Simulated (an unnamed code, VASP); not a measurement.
**Two plane-wave programs on GdO**

The input INCAR:

```
SYSTEM = GdO
  PREC = Accurate
  ENCUT = 520
  EDIFF = 1E-6
  ISMEAR = 0
  SIGMA = 0.05
  LREAL = .FALSE.
  LASPH = .TRUE.
  NELM = 150
  ALGO = Normal
  ISIF = 2
  LWAVE = .FALSE.
  LCHARG = .FALSE.
  ISPIN = 2
  MAGMOM = 7 -7 0 0
  LORBIT = 11
  LMAXMIX = 6
  LDAU = .TRUE.
  LDAUTYPE = 2
  LDAUL = 3 -1
  LDAUU = 6 0
  LDAUJ = 0 0
  LDAUPRINT = 1
  GGA = PE
  NBANDS = 36
```

KPOINTS

```
regular mesh
0
G
  10 10 5
  0 0 0
```

Contents of POSCAR:

```
GdO
1.0
    0.0000000000      2.6984308834      2.6984308834
    2.6984308834      0.0000000000      2.6984308834
    5.3968617668      5.3968617668      0.0000000000
Gd O
2 2
Direct
    0.0000000000      0.0000000000      0.0000000000
    0.0000000000      0.0000000000      0.5000000000
    0.2500000000      0.2500000000      0.1250000000
    0.2500000000      0.2500000000      0.6250000000
```

Input for the unnamed code:

```yaml
crystal:
  lattice:
    - [0.0, 2.6984308834, 2.6984308834]
    - [2.6984308834, 0.0, 2.6984308834]
    - [5.3968617668, 5.3968617668, 0.0]
  atoms:
    - { symbol: Gd, position: [0.0, 0.0, 0.0], spin: 7.0 }
    - { symbol: O, position: [0.25, 0.25, 0.125] }
    - { symbol: Gd, position: [0.0, 0.0, 0.5], spin: -7.0 }
    - { symbol: O, position: [0.25, 0.25, 0.625] }
basis:
  ecutwfc: 420
  ecutrho_ratio: 4
kpoints:
  mp_grid: { grid: [10, 10, 5] }
hamiltonian:
  xc: pbe
  hubbard: { sites: [{ species: Gd, l: f, u_eff: 6.0 }] }
scf:
  occupations: { method: gaussian, width: 0.05 }
  lower_state_search: "off"
output:
  forces: true
  stress: true
  eigenvalues: true
  populations: true
  hubbard: { sites: [{ species: Gd, l: f }] }
  write_density: true
  write_potential: true
  elf: true
  volumetric_format: npy
magnetization:
  spin_polarized: true
checkpoint:
  read: start.run
  write: ck
  compress: false
  write_wavefunctions: false
  write_every: 100000
```

Alike in both runs: task single point; functional PBE; k mesh 10 × 10 × 5; occupations gaussian, width 0.05 eV; collinear spin; Hubbard terms Gd f U = 6.0 eV.

|  | VASP | unnamed code |
| --- | --- | --- |
| version | VASP 6.6.1 | unnamed code |
| potentials or method | VASP PAW PBE potentials, release 64 (Gd, O), cutoff 520 eV | scalar-relativistic, plane waves, PAW |
| valence electrons in the cell | 48 | 48 |

The unnamed code gave:

| Item | Value |
| --- | --- |
| gap on the k mesh at the Fermi level (eV) | 0.51 |
| least direct gap on the mesh (eV) | 0.89 |
| pressure (GPa) | -0.2 |
| net moment per atom (μB) | 0.00 |
| size of the moment on the site where the two differ most (μB) | 6.94 |

Question: Which values does VASP return?

Answer: gap on the k mesh at the Fermi level (eV): 0.52; least direct gap on the mesh (eV): 0.92; pressure (GPa): -0.1; net moment per atom (μB): 0.00; size of the moment on the site where the two differ most (μB): 6.96.

Site moments also hang on the region over which each program counts them. The programs project onto different local orbitals, so the same U acts differently, and such runs can settle in different states. The unnamed code's warnings: saved state not lowest, stability check not made.

Spin-orbit coupling is off throughout.

Run times:

- unnamed code: 8.8 s of wall time on 2 threads of an Intel Xeon 6975P-C (Granite Rapids), started by `dft run input.yaml --threads 2 --pin off --max-ram 3072MiB --backend cpu --events-out ev --progress --plain --runs-dir out`.

Each run was timed once on a host shared with other jobs, which can slow it. A run may also have computed things that aren't shown. The unnamed code was a development build.
